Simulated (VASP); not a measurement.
# CO (P2_13) in VASP: single point with PBE

Aim: the single point of CO with PBE.

All numbers are computed with VASP 6.6.1; they aren't measurements. Logs are shortened: lines on timing, memory, paths and dates and some standing lists are left out, and cuts for length are marked.

## Step 1: The cell of the first run

Symmetry: P2_13, No. 198, cubic system. Conventional cell: a = 5.630 Å, b = 5.630 Å, c = 5.630 Å, α = 90.00°, β = 90.00°, γ = 90.00°. Within 1.4 Å of C (site symmetry 3) lie 1 O at 1.06 Å. Within 1.4 Å of O (site symmetry 3) lie 1 C at 1.06 Å.

## Step 2: Single point, PBE, non-collinear spin, zero start, spin-orbit coupling

INCAR

```
SYSTEM = CO
PREC = Accurate
ENCUT = 600
EDIFF = 1E-6
ISMEAR = -1
SIGMA = 0.1
LREAL = .False.
LASPH = .True.
NELM = 200
ALGO = Normal
ISIF = 2
LWAVE = .False.
LCHARG = .False.
LNONCOLLINEAR = .True.
MAGMOM = 0 0 0 0 0 0 0 0 0 0 0 0 0 0 0 0 0 0 0 0 0 0 0 0
LORBIT = 11
LSORBIT = .True.
GGA_COMPAT = .False.
LORBMOM = .True.
GGA = PE
NBANDS = 58
```

KPOINTS

```
Automatic mesh
0
Gamma
  3 3 3
  0 0 0
```

POSCAR

```
CO
1.0
    5.6300000000      0.0000000000      0.0000000000
    0.0000000000      5.6300000000      0.0000000000
    0.0000000000      0.0000000000      5.6300000000
C O
4 4
Direct
    0.9580000000      0.9580000000      0.9580000000
    0.5420000000      0.0420000000      0.4580000000
    0.4580000000      0.5420000000      0.0420000000
    0.0420000000      0.4580000000      0.5420000000
    0.0670000000      0.0670000000      0.0670000000
    0.4330000000      0.9330000000      0.5670000000
    0.5670000000      0.4330000000      0.9330000000
    0.9330000000      0.5670000000      0.4330000000
```

Potentials or basis: VASP PAW PBE potentials, release 64 (C, O).

Run with:

```console
> cat potpaw_PBE.64/C/POTCAR potpaw_PBE.64/O/POTCAR > POTCAR
> mpirun -np 1 vasp_ncl > vasp.out
```

OUTCAR:

```text
SYSTEM = CO
   PREC = Accurate
   ENCUT = 600
   EDIFF = 1E-6
   ISMEAR = -1
   LREAL = .False.
   LASPH = .True.
   NELM = 200
   ISIF = 2
   LNONCOLLINEAR = .True.
   LORBIT = 11
   LSORBIT = .True.
   GGA = PE

 ion  position               nearest neighbor table
   1  0.958  0.958  0.958-   5 1.06
   2  0.542  0.042  0.458-   6 1.06
   3  0.458  0.542  0.042-   7 1.06
   4  0.042  0.458  0.542-   8 1.06
   5  0.067  0.067  0.067-   1 1.06
   6  0.433  0.933  0.567-   2 1.06
   7  0.567  0.433  0.933-   3 1.06
   8  0.933  0.567  0.433-   4 1.06

  LATTYP: Found a simple cubic cell.
 ALAT       =     5.6300000000

  Lattice vectors:

 A1 = (   5.6300000000,   0.0000000000,   0.0000000000)
 A2 = (   0.0000000000,   5.6300000000,   0.0000000000)
 A3 = (   0.0000000000,   0.0000000000,   5.6300000000)

Analysis of symmetry for initial positions (statically):
=====================================================================
 Subroutine PRICEL returns:
 Original cell was already a primitive cell.

 Routine SETGRP: Setting up the symmetry group for a
 simple cubic supercell.

 Subroutine GETGRP returns: Found 12 space group operations
 (whereof  3 operations were pure point group operations)
 out of a pool of 48 trial point group operations.

The static configuration has the point symmetry C_3 .
 The point group associated with its full space group is T   .

Analysis of symmetry for dynamics (positions and initial velocities):
=====================================================================
 Subroutine PRICEL returns:
 Original cell was already a primitive cell.

 Routine SETGRP: Setting up the symmetry group for a
 simple cubic supercell.

 Subroutine GETGRP returns: Found 12 space group operations
 (whereof  3 operations were pure point group operations)
 out of a pool of 48 trial point group operations.

The dynamic configuration has the point symmetry C_3 .
 The point group associated with its full space group is T   .

Analysis of structural, dynamic, and magnetic symmetry:
=====================================================================
 Subroutine PRICEL returns:
 Original cell was already a primitive cell.

 Routine SETGRP: Setting up the symmetry group for a
 simple cubic supercell.

 Subroutine GETGRP returns: Found 12 space group operations
 (whereof  3 operations were pure point group operations)
 out of a pool of 48 trial point group operations.

The overall configuration has the point symmetry C_3 .
 The point group associated with its full space group is T   .

 Subroutine INISYM returns: Found 12 space group operations
 (whereof  3 operations are pure point group operations),
 and found     1 'primitive' translations

----------------------------------------------------------------------------------------

                                     Primitive cell

  volume of cell :     178.4535

  direct lattice vectors                    reciprocal lattice vectors
     5.630000000  0.000000000  0.000000000     0.177619893  0.000000000  0.000000000
     0.000000000  5.630000000  0.000000000     0.000000000  0.177619893  0.000000000
     0.000000000  0.000000000  5.630000000     0.000000000  0.000000000  0.177619893

  length of vectors
     5.630000000  5.630000000  5.630000000     0.177619893  0.177619893  0.177619893

  position of ions in fractional coordinates (direct lattice)
     0.958000000  0.958000000  0.958000000
     0.542000000  0.042000000  0.458000000
     0.458000000  0.542000000  0.042000000
     0.042000000  0.458000000  0.542000000
     0.067000000  0.067000000  0.067000000
     0.433000000  0.933000000  0.567000000
     0.567000000  0.433000000  0.933000000
     0.933000000  0.567000000  0.433000000

  ion indices of the primitive-cell ions
   primitive index   ion index
                 1           1
                 2           2
                 3           3
                 4           4
                 5           5
                 6           6
                 7           7
                 8           8
[... 387 lines left out ...]

  FORCE on cell =-STRESS in cart. coord.  units (eV):
  Direction    XX          YY          ZZ          XY          YZ          ZX
  --------------------------------------------------------------------------------------
  -------------------------------------------------------------------------------------
  Total       17.4157054     17.4157054     17.4157054     -0.0000000     -0.0000000     -0.0000000
  in kB      156.3602897    156.3602897    156.3602897     -0.0000000     -0.0000000     -0.0000000
  external PRESSURE =     156.3602897 kB  Pullay stress =       0.0000000 kB

 VOLUME and BASIS-vectors are now :
 -----------------------------------------------------------------------------
  energy-cutoff  :      600.00
  volume of cell :      178.45
      direct lattice vectors                 reciprocal lattice vectors
     5.630000000  0.000000000  0.000000000     0.177619893  0.000000000  0.000000000
     0.000000000  5.630000000  0.000000000     0.000000000  0.177619893  0.000000000
     0.000000000  0.000000000  5.630000000     0.000000000  0.000000000  0.177619893

 POSITION                                       TOTAL-FORCE (eV/Angst)
 -----------------------------------------------------------------------------------
      5.39354      5.39354      5.39354        -6.978222     -6.978222     -6.978222
      3.05146      0.23646      2.57854         6.978222      6.978222     -6.978222
      2.57854      3.05146      0.23646        -6.978222      6.978222      6.978222
      0.23646      2.57854      3.05146         6.978222     -6.978222      6.978222
      0.37721      0.37721      0.37721         6.984353      6.984353      6.984353
      2.43779      5.25279      3.19221        -6.984353     -6.984353      6.984353
      3.19221      2.43779      5.25279         6.984353     -6.984353     -6.984353
      5.25279      3.19221      2.43779        -6.984353      6.984353     -6.984353
 -----------------------------------------------------------------------------------
    total drift:                               -0.000000     -0.000000     -0.000000

  FREE ENERGIE OF THE ION-ELECTRON SYSTEM (eV)
  ---------------------------------------------------
  free  energy   TOTEN  =       -57.4970388265 eV

  energy  without entropy=      -57.4970388263  energy(sigma->0) =      -57.49703883

 orbital moment (x)

 # of ion     p       tot
 --------------------------------
  1        -0.000  -0.000
  2         0.000   0.000
  3        -0.000  -0.000
  4         0.000   0.000
  5         0.000   0.000
  6        -0.000  -0.000
  7         0.000   0.000
  8        -0.000  -0.000
 --------------------------------
            0.000   0.000

 orbital moment (y)

 # of ion     p       tot
 --------------------------------
  1        -0.000  -0.000
  2         0.000   0.000
  3         0.000   0.000
  4        -0.000  -0.000
  5         0.000   0.000
  6        -0.000  -0.000
  7        -0.000  -0.000
  8         0.000   0.000
 --------------------------------
            0.000   0.000

 orbital moment (z)

 # of ion     p       tot
 --------------------------------
  1        -0.000  -0.000
  2        -0.000  -0.000
  3         0.000   0.000
  4         0.000   0.000
  5         0.000   0.000
  6         0.000   0.000
  7        -0.000  -0.000
  8        -0.000  -0.000
 --------------------------------
           -0.000  -0.000

 Spin-Orbit-Coupling matrix elements

 Ion:    1  E_soc:     -0.0000183
 l=   1
     0.0000000    -0.0000031    -0.0000031
    -0.0000031     0.0000000    -0.0000031
    -0.0000031    -0.0000031     0.0000000
 l=   2
     0.0000000     0.0000000     0.0000000     0.0000000     0.0000000
     0.0000000     0.0000000     0.0000000     0.0000000     0.0000000
     0.0000000     0.0000000     0.0000000     0.0000000     0.0000000
     0.0000000     0.0000000     0.0000000     0.0000000     0.0000000
     0.0000000     0.0000000     0.0000000     0.0000000     0.0000000
 l=   3
     0.0000000     0.0000000     0.0000000     0.0000000     0.0000000     0.0000000     0.0000000
     0.0000000     0.0000000     0.0000000     0.0000000     0.0000000     0.0000000     0.0000000
     0.0000000     0.0000000     0.0000000     0.0000000     0.0000000     0.0000000     0.0000000
     0.0000000     0.0000000     0.0000000     0.0000000     0.0000000     0.0000000     0.0000000
[... 129 lines left out ...]
 l=   2
     0.0000000     0.0000000     0.0000000     0.0000000     0.0000000
     0.0000000     0.0000000     0.0000000     0.0000000     0.0000000
     0.0000000     0.0000000     0.0000000     0.0000000     0.0000000
     0.0000000     0.0000000     0.0000000     0.0000000     0.0000000
     0.0000000     0.0000000     0.0000000     0.0000000     0.0000000
 l=   3
     0.0000000     0.0000000     0.0000000     0.0000000     0.0000000     0.0000000     0.0000000
     0.0000000     0.0000000     0.0000000     0.0000000     0.0000000     0.0000000     0.0000000
     0.0000000     0.0000000     0.0000000     0.0000000     0.0000000     0.0000000     0.0000000
     0.0000000     0.0000000     0.0000000     0.0000000     0.0000000     0.0000000     0.0000000
     0.0000000     0.0000000     0.0000000     0.0000000     0.0000000     0.0000000     0.0000000
     0.0000000     0.0000000     0.0000000     0.0000000     0.0000000     0.0000000     0.0000000
     0.0000000     0.0000000     0.0000000     0.0000000     0.0000000     0.0000000     0.0000000

 total charge

# of ion       s       p       d       tot
------------------------------------------
    1        1.064   1.618   0.000   2.682
    2        1.064   1.618   0.000   2.682
    3        1.064   1.618   0.000   2.682
    4        1.064   1.618   0.000   2.682
    5        1.646   3.670   0.000   5.316
    6        1.646   3.670   0.000   5.316
    7        1.646   3.670   0.000   5.316
    8        1.646   3.670   0.000   5.316
--------------------------------------------------
tot         10.840  21.152   0.000  31.992

 magnetization (x)

# of ion       s       p       d       tot
------------------------------------------
    1       -0.000  -0.000   0.000  -0.000
    2        0.000   0.000   0.000   0.000
    3       -0.000  -0.000   0.000  -0.000
    4        0.000   0.000   0.000   0.000
    5       -0.000  -0.000   0.000  -0.000
    6        0.000   0.000   0.000   0.000
    7       -0.000  -0.000   0.000  -0.000
    8        0.000   0.000   0.000   0.000
--------------------------------------------------
tot          0.000   0.000   0.000   0.000

 magnetization (y)

# of ion       s       p       d       tot
------------------------------------------
    1       -0.000  -0.000   0.000  -0.000
    2        0.000   0.000   0.000   0.000
    3        0.000   0.000   0.000   0.000
    4       -0.000  -0.000   0.000  -0.000
    5       -0.000  -0.000   0.000  -0.000
    6        0.000   0.000   0.000   0.000
    7        0.000   0.000   0.000   0.000
    8       -0.000  -0.000   0.000  -0.000
--------------------------------------------------
tot         -0.000   0.000   0.000   0.000

 magnetization (z)

# of ion       s       p       d       tot
------------------------------------------
    1       -0.000  -0.000   0.000  -0.000
    2       -0.000  -0.000   0.000  -0.000
    3        0.000   0.000   0.000   0.000
    4        0.000   0.000   0.000   0.000
    5       -0.000  -0.000   0.000  -0.000
    6       -0.000  -0.000   0.000  -0.000
    7        0.000   0.000   0.000   0.000
    8        0.000   0.000   0.000   0.000
--------------------------------------------------
tot          0.000  -0.000   0.000  -0.000
```

Wall time 3.5 min (1 thread of Intel Xeon (Emerald Rapids), shared host); peak memory 0.76 GiB.

What came out:

```yaml
Free_energy: -57.4970 eV
Pressure: 15.6 GPa
Largest_force: 12.097 eV/Å
Net_moment: 0.00 μB per cell
Valence_electrons_inside_the_program's_atomic_spheres: C 2.68; O 5.32
```

Forces in eV/Å, atoms in the order of the input:
```
C   -6.978 -6.978 -6.978
C    6.978  6.978 -6.978
C   -6.978  6.978  6.978
C    6.978 -6.978  6.978
O    6.984  6.984  6.984
O   -6.984 -6.984  6.984
O    6.984 -6.984 -6.984
O   -6.984  6.984 -6.984
```

Moments on the atoms (μB; x, y, z):
```
C   0.00 0.00 0.00
C   0.00 0.00 0.00
C   0.00 0.00 0.00
C   0.00 0.00 0.00
O   0.00 0.00 0.00
O   0.00 0.00 0.00
O   0.00 0.00 0.00
O   0.00 0.00 0.00
```

Caveat: the k points lie up to 0.37 Å⁻¹ apart; this functional lacks dispersion, which holds the molecules together, so the pressure and a relaxed volume are unreliable; forces of over 1 eV/Å act on the atoms, so gaps and moduli don't describe the material at rest.
